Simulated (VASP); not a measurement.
# ScAl (L11 type) (R-3m) in VASP: notebook

ScAl (L11 type) is run at these levels: LDA; tasks: electric field gradients.

Program: VASP 6.6.1. These are calculated values, not measurements. Logs are shortened: lines on timing, memory, paths and dates and some standing lists are left out, and cuts for length are marked.

## Step 1: The cell of the first run

It takes space group R-3m (No. 166, trigonal). The conventional cell has a = 3.166 Å, b = 3.166 Å, c = 13.531 Å, α = 90.00°, β = 90.00°, γ = 120.00°. Within 3.8 Å of Al (site symmetry -3m) lie 6 Sc at 2.90 Å and 6 Al at 3.17 Å. Sc (site symmetry -3m) has 6 Al at 2.90 Å and 6 Sc at 3.17 Å within 3.8 Å.

## Step 2: Electric field gradients, LDA

Contents of INCAR:

```
SYSTEM = ScAl
PREC = Accurate
ENCUT = 520
EDIFF = 1E-8
ISMEAR = -1
SIGMA = 0.05
LREAL = .False.
LASPH = .True.
NELM = 60
ALGO = Normal
ISIF = 2
LWAVE = .False.
LCHARG = .False.
GGA = CA
LEFG = .True.
NBANDS = 14
```

Contents of KPOINTS:

```
regular mesh
0
Gamma
  14 14 14
  0 0 0
```

Contents of POSCAR:

```
ScAl
1.0
    1.5828569181     -0.9138628677      4.5104015995
    0.0000000000      1.8277257355      4.5104015995
   -1.5828569181     -0.9138628677      4.5104015995
Al Sc
1 1
Direct
    0.0000000000      0.0000000000      0.0000000000
    0.5000000000      0.5000000000      0.5000000000
```

Potentials or basis: VASP PAW LDA potentials, release 64 (Al, Sc_sv).

Run with:

```
> cat potpaw_LDA.64/Al/POTCAR potpaw_LDA.64/Sc_sv/POTCAR > POTCAR
> mpirun -np 1 vasp_std > vasp.out
```

OUTCAR:

```text
SYSTEM = ScAl
   PREC = Accurate
   ENCUT = 520
   EDIFF = 1E-8
   ISMEAR = -1
   LREAL = .False.
   LASPH = .True.
   NELM = 60
   ISIF = 2
   GGA = CA

 ion  position               nearest neighbor table
   1  0.000  0.000  0.000-   2 2.90   2 2.90   2 2.90   2 2.90   2 2.90   2 2.90
   2  0.500  0.500  0.500-   1 2.90   1 2.90   1 2.90   1 2.90   1 2.90   1 2.90

  LATTYP: Found a trigonal (rhomboedric) cell.
 ALAT       =     4.8666522326
 COS(alpha) =     0.7884306815

  Lattice vectors:

 A1 = (   1.5828569181,  -0.9138628677,   4.5104015995)
 A2 = (   0.0000000000,   1.8277257355,   4.5104015995)
 A3 = (  -1.5828569181,  -0.9138628677,   4.5104015995)

Analysis of symmetry for initial positions (statically):
=====================================================================
 Subroutine PRICEL returns:
 Original cell was already a primitive cell.

 Routine SETGRP: Setting up the symmetry group for a
 trigonal (rhombohedral) supercell.

 Subroutine GETGRP returns: Found 12 space group operations
 (whereof 12 operations were pure point group operations)
 out of a pool of 12 trial point group operations.

The static configuration has the point symmetry D_3d.

Analysis of symmetry for dynamics (positions and initial velocities):
=====================================================================
 Subroutine PRICEL returns:
 Original cell was already a primitive cell.

 Routine SETGRP: Setting up the symmetry group for a
 trigonal (rhombohedral) supercell.

 Subroutine GETGRP returns: Found 12 space group operations
 (whereof 12 operations were pure point group operations)
 out of a pool of 12 trial point group operations.

The dynamic configuration has the point symmetry D_3d.

 Subroutine INISYM returns: Found 12 space group operations
 (whereof 12 operations are pure point group operations),
 and found     1 'primitive' translations

----------------------------------------------------------------------------------------

                                     Primitive cell

  volume of cell :      39.1462

  direct lattice vectors                    reciprocal lattice vectors
     1.582856918 -0.913862868  4.510401599     0.315884521 -0.182376013  0.073903249
     0.000000000  1.827725736  4.510401599     0.000000000  0.364752027  0.073903249
    -1.582856918 -0.913862868  4.510401599    -0.315884521 -0.182376013  0.073903249

  length of vectors
     4.866652233  4.866652233  4.866652233     0.372163581  0.372163581  0.372163581

  position of ions in fractional coordinates (direct lattice)
     0.000000000  0.000000000  0.000000000
     0.500000000  0.500000000  0.500000000

  ion indices of the primitive-cell ions
   primitive index   ion index
                 1           1
                 2           2

----------------------------------------------------------------------------------------

 KPOINTS: regular mesh

Automatic generation of k-mesh.
 Grid dimensions read from file:
 generate k-points for:   14   14   14

 Generating k-lattice:

  Cartesian coordinates                     Fractional coordinates (reciprocal lattice)
     0.022563180 -0.013026858  0.005278804     0.071428571  0.000000000  0.000000000
     0.000000000  0.026053716  0.005278804     0.000000000  0.071428571  0.000000000
    -0.022563180 -0.013026858  0.005278804     0.000000000  0.000000000  0.071428571

  Length of vectors
     0.026583113  0.026583113  0.026583113

  Shift w.r.t. Gamma in fractional coordinates (k-lattice)
     0.000000000  0.000000000  0.000000000

 Subroutine IBZKPT returns following result:
 ===========================================

 Found    288 irreducible k-points:

 Following reciprocal coordinates:
            Coordinates               Weight
  0.000000  0.000000  0.000000      1.000000
  0.071429  0.000000  0.000000      6.000000
  0.142857  0.000000  0.000000      6.000000
  0.214286 -0.000000  0.000000      6.000000
  0.285714  0.000000  0.000000      6.000000
  0.357143  0.000000  0.000000      6.000000
[... 16 lines left out ...]
  0.214286  0.142857  0.000000     12.000000
  0.285714  0.142857  0.000000     12.000000
 [... further k-points ...]
   k-points           NKPTS =    288   k-points in BZ     NKDIM =    288   number of bands    NBANDS=     14
   number of dos      NEDOS =    301   number of ions     NIONS =      2
   total plane-waves  NPLWV =  46656
   dimension x,y,z NGX =    36 NGY =   36 NGZ =   36
   dimension x,y,z NGXF=    72 NGYF=   72 NGZF=   72
   ions per type =               1   1
   NGX,Y,Z   is equivalent  to a cutoff of  12.30, 12.30, 12.30 a.u.
   NGXF,Y,Z  is equivalent  to a cutoff of  24.60, 24.60, 24.60 a.u.
 SYSTEM =  ScAl
   PREC   = accura    normal or accurate (medium, high low for compatibility)
   ISTART =      0    job   : 0-new  1-cont  2-samecut
   ICHARG =      2    charge: 1-file 2-atom 10-const
   ISPIN  =      1    spin polarized calculation?
   LNONCOLLINEAR =      F non collinear calculations
   LSORBIT =      F    spin-orbit coupling
   LASPH  =      T    aspherical Exc in radial PAW
   ENCUT  =  520.0 eV  38.22 Ry    6.18 a.u.   9.05  9.05  9.05*2*pi/ulx,y,z
   NELM   =     60;   NELMIN=  2; NELMDL= -5     # of ELM steps
   EDIFF  = 0.1E-07   stopping-criterion for ELM
   LREAL  =      F    real-space projection
   EDIFFG = 0.1E-06   stopping-criterion for IOM
   NSW    =      0    number of steps for IOM
   IBRION =     -1    ionic relax: 0-MD 1-quasi-New 2-CG
   NFREE  =      0    steps in history (QN), initial steepest desc. (CG)
   ISIF   =      2    stress and relaxation
   ISYM   =      2    0-nonsym 1-usesym 2-fastsym
   POTIM  = 0.5000    time-step for ionic-motion
   TEBEG  =    0.0;   TEEND  =   0.0 temperature during run
   PSTRESS=    0.0 pullay stress
   NELECT =      14.0000    total number of electrons
   NUPDOWN=      -1.0000    fix difference up-down
   EMIN   =  10.00;   EMAX   =-10.00  energy-range for DOS
   EFERMI =   0.00;   METHOD = LEGACY
   ISMEAR =    -1;   SIGMA  =   0.05  broadening in eV -4-tet -1-fermi 0-gaus
   EFERMI_NEDOS =   21; number of points for ismear=-14 and -15
   IALGO  =     38    algorithm
   IMIX   =      4    mixing-type and parameters
     AMIX     =   0.40;   BMIX     =  1.00
     AMIX_MAG =   1.60;   BMIX_MAG =  1.00
  volume/ion in A,a.u.               =      19.57       132.09
  Fermi-wavevector in a.u.,A,eV,Ry     =   1.162040  2.195937 18.372454  1.350337
  Thomas-Fermi vector in A             =   2.298606
   LORBIT       =      0    0 simple, 1 ext, 2 COOP (PROOUT), +10 PAW based schemes
   GGA     = CA    functional components
   LHFCALC =     F    Hartree Fock is set to
   AEXX    =    0.0000 exact exchange contribution
   IVDW    =     0    specifies the selected vdW correction
   LEPSILON=     F    determine dielectric tensor
   LRPA    =     F    only Hartree local field effects (RPA)
 non-spin polarized calculation
  energy-cutoff  :      520.00
  volume of cell :       39.15
 maximum number of plane-waves:      1072
   NGX = 19   NGY = 19   NGZ = 19

 number of electron      14.0000001 magnetization

 Free energy of the ion-electron system (eV)
  ---------------------------------------------------
  ext. energy  EPLUGINS =         0.00000000
  ---------------------------------------------------
  free energy    TOTEN  =       -11.39129446 eV

  energy without entropy =      -11.37993771  energy(sigma->0) =      -11.38561609

 E-fermi :   5.4030     XC(G=0): -10.4277

 val. band max:        5.3978764608   @ k =  -0.1429  -0.4286   0.0714
 cond. band min:       5.4044334327   @ k =   0.3571   0.2857   0.0714
 fundamental gap:      0.0065569718
 Fermi energy:         5.4029840971

 k-point     1 :       0.0000    0.0000    0.0000
  band No.  band energies     occupation
      1     -43.2091      2.00000
      2     -22.3210      2.00000
      3     -21.9371      2.00000
      4     -21.9371      2.00000
      5      -2.8419      2.00000
      6       3.9170      2.00000
      7       4.6166      2.00000
      8       7.1697      0.00000
      9       7.1697      0.00000
     10       8.2824      0.00000
     11       8.2824      0.00000
     12      10.9772      0.00000
     13      14.5419      0.00000
     14      14.5419      0.00000
[... 375 lines left out ...]
 k-point    24 :       0.2857    0.1429    0.0000
  band No.  band energies     occupation
      1     -43.1782      2.00000
      2     -22.2881      2.00000
      3     -22.1421      2.00000
      4     -21.9988      2.00000
      5      -1.4767      2.00000
      6       3.7650      2.00000
      7       5.4151      0.87934
      8       6.1463      0.00000
      9       7.3419      0.00000
     10       8.0264      0.00000
     11       8.3076      0.00000
     12      10.9644      0.00000
     13      11.7406      0.00000
     14      12.0911      0.00000

 [... further k-points ...]
[... 5 lines left out ...]
  --------------------------------------------------------------------------------------
  -------------------------------------------------------------------------------------
  Total        0.0340279      0.0340279      0.0445049      0.0000000      0.0000000     -0.0000000
  in kB        1.3926971      1.3926971      1.8215008      0.0000000      0.0000000     -0.0000000
  external PRESSURE =       1.5356317 kB  Pullay stress =       0.0000000 kB

 VOLUME and BASIS-vectors are now :
 -----------------------------------------------------------------------------
  energy-cutoff  :      520.00
  volume of cell :       39.15
      direct lattice vectors                 reciprocal lattice vectors
     1.582856918 -0.913862868  4.510401599     0.315884521 -0.182376013  0.073903249
     0.000000000  1.827725736  4.510401599     0.000000000  0.364752027  0.073903249
    -1.582856918 -0.913862868  4.510401599    -0.315884521 -0.182376013  0.073903249

 POSITION                                       TOTAL-FORCE (eV/Angst)
 -----------------------------------------------------------------------------------
      0.00000      0.00000      0.00000         0.000000      0.000000      0.000000
      0.00000      0.00000      6.76560         0.000000     -0.000000     -0.000000
 -----------------------------------------------------------------------------------
    total drift:                               -0.000000     -0.000000      0.000000

  FREE ENERGIE OF THE ION-ELECTRON SYSTEM (eV)
  ---------------------------------------------------
  free  energy   TOTEN  =       -11.3912944592 eV

  energy  without entropy=      -11.3799377142  energy(sigma->0) =      -11.38561609

 Electric field gradients (V/A^2)
---------------------------------------------------------------------
 ion       V_xx      V_yy      V_zz      V_xy      V_xz      V_yz
---------------------------------------------------------------------
   1      21.396    21.396   -42.791    -0.000     0.000    -0.000
   2     -11.484   -11.484    22.969    -0.000    -0.000    -0.000
---------------------------------------------------------------------

 Electric field gradients after diagonalization (V/A^2)
 (convention: |V_zz| > |V_xx| > |V_yy|)
----------------------------------------------------------------------
 ion       V_xx      V_yy      V_zz     asymmetry (V_yy - V_xx)/ V_zz
----------------------------------------------------------------------
   1      21.396    21.396   -42.791       0.000
   2     -11.484   -11.484    22.969       0.000
----------------------------------------------------------------------

           NMR quadrupolar parameters

 Cq : quadrupolar parameter    Cq=e*Q*V_zz/h
 eta: asymmetry parameters     (V_yy - V_xx)/ V_zz
 Q  : nuclear electric quadrupole moment in mb (millibarn)
----------------------------------------------------------------------
 ion       Cq(MHz)       eta       Q (mb)
----------------------------------------------------------------------
   1      -0.103       0.000       1.000
   2       0.056       0.000       1.000
----------------------------------------------------------------------
```

Wall time 3.9 min (1 thread of AMD EPYC 7R13 (Zen 3), shared host); peak memory 0.27 GiB.

What came out:

- Free energy: -11.3913 eV
- Pressure: 0.2 GPa
- Band gap on the k mesh: zero (bands 7 and 8 overlap by 1.59 eV)
- Largest electric field gradient by atom: Al -42.8; Sc +23.0 V/Å²

Electric field gradients, principal values (V/Å²):
```
atom    least   middle  greatest (by size)
1 Al   21.396   21.396             -42.791
2 Sc  -11.484  -11.484              22.969
```

Caveat: without QUAD_EFG the Cq values of the log hold for a quadrupole moment of 1 mb, not for the nuclei.

(Continued in part 2 of 2.)
